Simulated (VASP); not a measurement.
# TeWSe in VASP: single point with PBEsol+D3(BJ)

Aim: the single point of TeWSe with PBEsol+D3(BJ).

All numbers are computed with VASP 6.6.1; they aren't measurements. Logs are shortened: lines on timing, memory, paths and dates and some standing lists are left out, and cuts for length are marked.

## Step 1: The cell of the first run

The cell holds a slab with vacuum, 3 atoms: a = 3.392 Å, b = 3.392 Å, c = 25.020 Å, α = 90.00°, β = 90.00°, γ = 120.00°.

## Step 2: Single point, PBEsol+D3(BJ)

Input file INCAR:

```
PREC = Accurate
ENCUT = 400
EDIFF = 1E-6
ISMEAR = 0
SIGMA = 0.04
LREAL = False
LASPH = True
NELM = 120
ALGO = Normal
ISIF = 2
LWAVE = False
LCHARG = True
LDIPOL = True
IDIPOL = 3
DIPOL = 0.5 0.5 0.622
GGA = PS
IVDW = 12
LELF = True
LVHAR = True
LVACPOTAV = True
NBANDS = 20
GGA_COMPAT = False
NELMDL = -8
```

Input file KPOINTS:

```
Automatic mesh
0
Gamma
  12 12 1
```

Input file POSCAR:

```
TeWSe
1.0
    3.3921900613      0.0000000000      0.0000000000
   -1.6960950307      2.9377227675      0.0000000000
    0.0000000000      0.0000000000     25.0200000000
Se W Te
1 1 1
Direct
    0.3333333333      0.6666666667      0.5542927036
    0.6666666667      0.3333333333      0.6185551344
    0.3333333333      0.6666666667      0.6927731509
```

Potentials or basis: VASP PAW PBE potentials, release 64 (Se, W_sv, Te).

Launch:

```sh
cat potpaw_PBE.64/Se/POTCAR potpaw_PBE.64/W_sv/POTCAR potpaw_PBE.64/Te/POTCAR > POTCAR
mpirun -np 1 vasp_std > vasp.out
```

OUTCAR:

```text
PREC = Accurate
   ENCUT = 400
   EDIFF = 1E-6
   ISMEAR = 0
   LREAL = False
   LASPH = True
   NELM = 120
   ISIF = 2
   GGA = PS
   IVDW = 12
   NELMDL = -8
 IVDW          = 12

 ion  position               nearest neighbor table
   1  0.333  0.667  0.554-   2 2.53   2 2.53   2 2.53
   2  0.667  0.333  0.619-   1 2.53   1 2.53   1 2.53   3 2.70   3 2.70   3 2.70
   3  0.333  0.667  0.693-   2 2.70   2 2.70   2 2.70

  LATTYP: Found a hexagonal cell.
 ALAT       =     3.3921900613
 C/A-ratio  =     7.3757659647

  Lattice vectors:

 A1 = (   3.3921900613,   0.0000000000,   0.0000000000)
 A2 = (  -1.6960950307,   2.9377227675,   0.0000000000)
 A3 = (   0.0000000000,   0.0000000000,  25.0200000000)

Analysis of symmetry for initial positions (statically):
=====================================================================
 Subroutine PRICEL returns:
 Original cell was already a primitive cell.

 Routine SETGRP: Setting up the symmetry group for a
 hexagonal supercell.

 Subroutine GETGRP returns: Found  6 space group operations
 (whereof  6 operations were pure point group operations)
 out of a pool of 24 trial point group operations.

The static configuration has the point symmetry C_3v.

Analysis of symmetry for dynamics (positions and initial velocities):
=====================================================================
 Subroutine PRICEL returns:
 Original cell was already a primitive cell.

 Routine SETGRP: Setting up the symmetry group for a
 hexagonal supercell.

 Subroutine GETGRP returns: Found  6 space group operations
 (whereof  6 operations were pure point group operations)
 out of a pool of 24 trial point group operations.

The dynamic configuration has the point symmetry C_3v.

 Subroutine INISYM returns: Found  6 space group operations
 (whereof  6 operations are pure point group operations),
 and found     1 'primitive' translations

----------------------------------------------------------------------------------------

                                     Primitive cell

  volume of cell :     249.3322

  direct lattice vectors                    reciprocal lattice vectors
     3.392190061  0.000000000  0.000000000     0.294794803  0.170199859  0.000000000
    -1.696095031  2.937722767  0.000000000     0.000000000  0.340399717  0.000000000
     0.000000000  0.000000000 25.020000000     0.000000000  0.000000000  0.039968026

  length of vectors
     3.392190061  3.392190061 25.020000000     0.340399717  0.340399717  0.039968026

  position of ions in fractional coordinates (direct lattice)
     0.333333333  0.666666667  0.554292704
     0.666666667  0.333333333  0.618555134
     0.333333333  0.666666667  0.692773151

  ion indices of the primitive-cell ions
   primitive index   ion index
                 1           1
                 2           2
                 3           3

----------------------------------------------------------------------------------------

 KPOINTS: Automatic mesh

Automatic generation of k-mesh.
 Grid dimensions read from file:
 generate k-points for:   12   12    1

 Generating k-lattice:

  Cartesian coordinates                     Fractional coordinates (reciprocal lattice)
     0.024566234  0.014183322  0.000000000     0.083333333  0.000000000  0.000000000
     0.000000000  0.028366643  0.000000000     0.000000000  0.083333333  0.000000000
     0.000000000  0.000000000  0.039968026     0.000000000  0.000000000  1.000000000

  Length of vectors
     0.028366643  0.028366643  0.039968026

  Shift w.r.t. Gamma in fractional coordinates (k-lattice)
     0.000000000  0.000000000  0.000000000

 Subroutine IBZKPT returns following result:
 ===========================================

 Found     19 irreducible k-points:

 Following reciprocal coordinates:
            Coordinates               Weight
  0.000000  0.000000  0.000000      1.000000
  0.083333  0.000000  0.000000      6.000000
  0.166667  0.000000  0.000000      6.000000
  0.250000  0.000000  0.000000      6.000000
  0.333333  0.000000  0.000000      6.000000
  0.416667  0.000000  0.000000      6.000000
[... 11 lines left out ...]
  0.333333  0.250000  0.000000     12.000000
  0.333333  0.333333  0.000000      2.000000
   k-points           NKPTS =     19   k-points in BZ     NKDIM =     19   number of bands    NBANDS=     20
   number of dos      NEDOS =    301   number of ions     NIONS =      3
   total plane-waves  NPLWV =  96768
   dimension x,y,z NGX =    24 NGY =   24 NGZ =  168
   dimension x,y,z NGXF=    48 NGYF=   48 NGZF=  336
   ions per type =               1   1   1
   NGX,Y,Z   is equivalent  to a cutoff of  11.76, 11.76, 11.16 a.u.
   NGXF,Y,Z  is equivalent  to a cutoff of  23.52, 23.52, 22.33 a.u.
 SYSTEM =  unknown system
   PREC   = accura    normal or accurate (medium, high low for compatibility)
   ISTART =      0    job   : 0-new  1-cont  2-samecut
   ICHARG =      2    charge: 1-file 2-atom 10-const
   ISPIN  =      1    spin polarized calculation?
   LNONCOLLINEAR =      F non collinear calculations
   LSORBIT =      F    spin-orbit coupling
   LASPH  =      T    aspherical Exc in radial PAW
   ENCUT  =  400.0 eV  29.40 Ry    5.42 a.u.   5.53  5.53 40.80*2*pi/ulx,y,z
   NELM   =    120;   NELMIN=  2; NELMDL= -8     # of ELM steps
   EDIFF  = 0.1E-05   stopping-criterion for ELM
   LREAL  =      F    real-space projection
   EDIFFG = 0.1E-04   stopping-criterion for IOM
   NSW    =      0    number of steps for IOM
   IBRION =     -1    ionic relax: 0-MD 1-quasi-New 2-CG
   NFREE  =      0    steps in history (QN), initial steepest desc. (CG)
   ISIF   =      2    stress and relaxation
   ISYM   =      2    0-nonsym 1-usesym 2-fastsym
   POTIM  = 0.5000    time-step for ionic-motion
   TEBEG  =    0.0;   TEEND  =   0.0 temperature during run
   PSTRESS=    0.0 pullay stress
   NELECT =      26.0000    total number of electrons
   NUPDOWN=      -1.0000    fix difference up-down
   EMIN   =  10.00;   EMAX   =-10.00  energy-range for DOS
   EFERMI =   0.00;   METHOD = LEGACY
   ISMEAR =     0;   SIGMA  =   0.04  broadening in eV -4-tet -1-fermi 0-gaus
   EFERMI_NEDOS =   21; number of points for ismear=-14 and -15
   IALGO  =     38    algorithm
   IMIX   =      4    mixing-type and parameters
     AMIX     =   0.40;   BMIX     =  1.00
     AMIX_MAG =   1.60;   BMIX_MAG =  1.00
  volume/ion in A,a.u.               =      83.11       560.86
  Fermi-wavevector in a.u.,A,eV,Ry     =   0.770560  1.456147  8.078634  0.593763
  Thomas-Fermi vector in A             =   1.871790
   LORBIT       =      0    0 simple, 1 ext, 2 COOP (PROOUT), +10 PAW based schemes
   GGA     = PS    functional components
   LHFCALC =     F    Hartree Fock is set to
   AEXX    =    0.0000 exact exchange contribution
   IVDW    =    12    specifies the selected vdW correction
   LEPSILON=     F    determine dielectric tensor
   LRPA    =     F    only Hartree local field effects (RPA)
 non-spin polarized calculation
 Gauss-broadening in eV      SIGMA  =   0.04
  energy-cutoff  :      400.00
  volume of cell :      249.33
 maximum number of plane-waves:      4603
 NGX is ok and might be reduce to    24
   NGX = 11   NGY = 11   NGZ = 81

 dipolmoment           0.000000      0.000000      0.000001 electrons x Angstroem

 number of electron      26.0000003 magnetization

 dipolmoment           0.000000      0.000000     -0.036489 electrons x Angstroem

 Free energy of the ion-electron system (eV)
  ---------------------------------------------------
  ext. energy  EPLUGINS =         0.00000000
  ---------------------------------------------------
  free energy    TOTEN  =       -22.04687413 eV

  energy without entropy =      -22.04687413  energy(sigma->0) =      -22.04687413

 E-fermi :  -1.4328     XC(G=0):  -3.3242

 val. band max:       -1.7988956988   @ k =   0.3333   0.3333   0.0000
 cond. band min:      -0.3595599580   @ k =   0.3333   0.3333   0.0000
 fundamental gap:      1.4393357408
 Fermi energy:        -1.4328355758

 k-point     1 :       0.0000    0.0000    0.0000
  band No.  band energies     occupation
      1     -75.6213      2.00000
      2     -39.8737      2.00000
      3     -39.7685      2.00000
      4     -39.7685      2.00000
      5     -15.9576      2.00000
      6     -14.4302      2.00000
[... 12 lines left out ...]
     19       3.0330      0.00000
     20       3.2549      0.00000

 k-point     2 :       0.0833    0.0000    0.0000
  band No.  band energies     occupation
      1     -75.6208      2.00000
      2     -39.8715      2.00000
      3     -39.7800      2.00000
      4     -39.7712      2.00000
      5     -15.8642      2.00000
      6     -14.3560      2.00000
[... 12 lines left out ...]
     19       3.2740      0.00000
     20       3.3815      0.00000

 k-point     3 :       0.1667    0.0000    0.0000
  band No.  band energies     occupation
      1     -75.6196      2.00000
      2     -39.8654      2.00000
      3     -39.8111      2.00000
      4     -39.7786      2.00000
      5     -15.6011      2.00000
      6     -14.1340      2.00000
[... 12 lines left out ...]
     19       3.6841      0.00000
     20       3.7483      0.00000

 k-point     4 :       0.2500    0.0000    0.0000
  band No.  band energies     occupation
      1     -75.6180      2.00000
      2     -39.8572      2.00000
      3     -39.8530      2.00000
      4     -39.7886      2.00000
      5     -15.2225      2.00000
      6     -13.7690      2.00000
[... 12 lines left out ...]
     19       4.1845      0.00000
     20       4.3276      0.00000

 k-point     5 :       0.3333    0.0000    0.0000
  band No.  band energies     occupation
      1     -75.6163      2.00000
      2     -39.8952      2.00000
      3     -39.8486      2.00000
      4     -39.7986      2.00000
      5     -14.8212      2.00000
      6     -13.2866      2.00000
[... 12 lines left out ...]
     19       4.1880      0.00000
     20       4.7637      0.00000

 k-point     6 :       0.4167    0.0000    0.0000
  band No.  band energies     occupation
      1     -75.6151      2.00000
      2     -39.9256      2.00000
      3     -39.8424      2.00000
      4     -39.8059      2.00000
      5     -14.5126      2.00000
      6     -12.7959      2.00000
[... 12 lines left out ...]
     19       4.4393      0.00000
     20       4.8803      0.00000

 k-point     7 :       0.5000    0.0000    0.0000
  band No.  band energies     occupation
      1     -75.6147      2.00000
      2     -39.9366      2.00000
      3     -39.8402      2.00000
      4     -39.8086      2.00000
      5     -14.3962      2.00000
      6     -12.5641      2.00000
[... 12 lines left out ...]
     19       4.6968      0.00000
     20       5.0911      0.00000
[... 162 lines left out ...]
 k-point    15 :       0.3333    0.1667    0.0000
  band No.  band energies     occupation
      1     -75.6147      2.00000
      2     -39.9156      2.00000
      3     -39.8402      2.00000
      4     -39.8300      2.00000
      5     -14.4074      2.00000
      6     -12.6161      2.00000
[... 12 lines left out ...]
     19       5.1288      0.00000
     20       5.8160      0.00000

 k-point    16 :       0.4167    0.1667    0.0000
  band No.  band energies     occupation
      1     -75.6143      2.00000
      2     -39.9230      2.00000
      3     -39.8382      2.00000
      4     -39.8346      2.00000
      5     -14.3068      2.00000
      6     -12.4042      2.00000
[... 12 lines left out ...]
     19       5.4479      0.00000
     20       5.9819      0.00000

 k-point    17 :       0.2500    0.2500    0.0000
  band No.  band energies     occupation
      1     -75.6147      2.00000
      2     -39.9057      2.00000
      3     -39.8403      2.00000
      4     -39.8400      2.00000
      5     -14.4112      2.00000
      6     -12.6325      2.00000
[... 12 lines left out ...]
     19       5.1548      0.00000
     20       5.3898      0.00000

 k-point    18 :       0.3333    0.2500    0.0000
  band No.  band energies     occupation
      1     -75.6141      2.00000
      2     -39.9079      2.00000
      3     -39.8568      2.00000
      4     -39.8371      2.00000
      5     -14.2550      2.00000
      6     -12.3098      2.00000
[... 12 lines left out ...]
     19       4.6714      0.00000
     20       6.0099      0.00000

 k-point    19 :       0.3333    0.3333    0.0000
  band No.  band energies     occupation
      1     -75.6139      2.00000
      2     -39.8953      2.00000
      3     -39.8764      2.00000
      4     -39.8360      2.00000
      5     -14.1989      2.00000
      6     -12.1878      2.00000
[... 12 lines left out ...]
     19       4.0764      0.00000
     20       6.4229      0.00000

------------------------ aborting loop because EDIFF is reached ----------------------------------------

 Edisp (eV)   -0.95617

 E8    (eV) :    -0.6789

  FORCE on cell =-STRESS in cart. coord.  units (eV):
  Direction    XX          YY          ZZ          XY          YZ          ZX
  --------------------------------------------------------------------------------------
  -------------------------------------------------------------------------------------
  Total      -1.00109    -1.00109     0.27328     0.00000     0.00000     0.00000
  in kB      -6.43290    -6.43290     1.75607     0.00000     0.00000     0.00000
  external pressure =       -3.70 kB  Pullay stress =        0.00 kB

 VOLUME and BASIS-vectors are now :
 -----------------------------------------------------------------------------
  energy-cutoff  :      400.00
  volume of cell :      249.33
      direct lattice vectors                 reciprocal lattice vectors
     3.392190061  0.000000000  0.000000000     0.294794803  0.170199859  0.000000000
    -1.696095031  2.937722767  0.000000000     0.000000000  0.340399717  0.000000000
     0.000000000  0.000000000 25.020000000     0.000000000  0.000000000  0.039968026

 POSITION                                       TOTAL-FORCE (eV/Angst)
 -----------------------------------------------------------------------------------
     -0.00000      1.95848     13.86840        -0.000000     -0.000000     -0.101403
      1.69610      0.97924     15.47625         0.000000      0.000000      0.027457
     -0.00000      1.95848     17.33318        -0.000000     -0.000000      0.073946
 -----------------------------------------------------------------------------------
    total drift:                               -0.000000      0.000000     -0.000365

  FREE ENERGIE OF THE ION-ELECTRON SYSTEM (eV)
  ---------------------------------------------------
  free  energy   TOTEN  =       -23.0030459637 eV

  energy  without entropy=      -23.0030459637  energy(sigma->0) =      -23.00304596

 vacuum level on the upper side and lower side of the slab         2.895         3.558
```

Run time: 2.7 min. Hardware: 1 thread of Intel Xeon 8481C, shared host; peak memory 0.34 GiB.

What came out:

- Free energy: -23.0030 eV
- Largest force: 0.101 eV/Å
- Band gap on the k mesh: 1.44 eV
- Dispersion energy per atom: -0.319 eV

Forces on the atoms (eV/Å):
```
Se   0.000  0.000 -0.101
W    0.000  0.000  0.027
Te   0.000  0.000  0.074
```

Caveat: the PAW data sets were made with another functional, which shifts forces and pressure a little; spin-orbit coupling is left out, which moves the levels of the heavy elements.
